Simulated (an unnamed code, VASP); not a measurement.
## Ta2N: VASP beside the unnamed code

```
CELL_PARAMETERS angstrom
3.06184 -0.07149 0.00000
-1.59284 2.68738 0.00000
0.00000 0.00000 4.45206
ATOMIC_POSITIONS crystal
Ta 0.66667 0.33333 0.74669
Ta 0.33333 0.66667 0.25331
N 0.00000 0.00000 0.00000
```

Change from the starting cell: engineering shear strain xy -0.0467, normal strain along z -0.0700.

Alike in both runs: task single point; functional LDA; k mesh 15 × 15 × 8; occupations gaussian, width 0.15 eV; no spin polarisation.

```csv
,VASP,unnamed code
version,VASP 6.6.1,unnamed code
potentials or method,"VASP PAW LDA potentials, release 64 (Ta_pv, N), cutoff 520 eV","scalar-relativistic, plane waves, PAW"
valence electrons in the cell,27,31
```

|  | VASP | unnamed code | unnamed code less VASP |
| --- | --- | --- | --- |
| gap on the k mesh at the Fermi level (eV) | none | none | - |
| pressure (GPa) | 30.2 | 28.1 | -2.09 |
| traceless stress, the component that is largest in VASP (GPa) | 14.19 | 14.23 | +0.046 |
| rms of the force components (eV/Å) | 0.043 | 0.037 | -0.0065 |

LDA's correlation is that of Perdew and Zunger in VASP and of Perdew and Wang (1992) in the unnamed code. Atom by atom the forces differ by 0.031 eV/Å (rms over components). A gap of «none» marks a metal or a gap that the smearing closes. Both programs put the cell under a high pressure, so it lies far from rest at this level. VASP's potentials hold 27 valence electrons a cell and the unnamed code's 31, so a difference there can come from the potentials and not from the codes.

Neither program's run includes spin-orbit coupling.

Run times:

- unnamed code: 39 s of wall time on 2 threads of an Arm Neoverse N1, started by `dft run input.yaml --threads 2 --pin off --max-ram 4096MiB --backend cpu --events-out ev --progress --plain --runs-dir out`.

Each run was timed once on a host shared with other jobs, which can slow it. A run may also have computed things that aren't shown. The unnamed code was a development build.
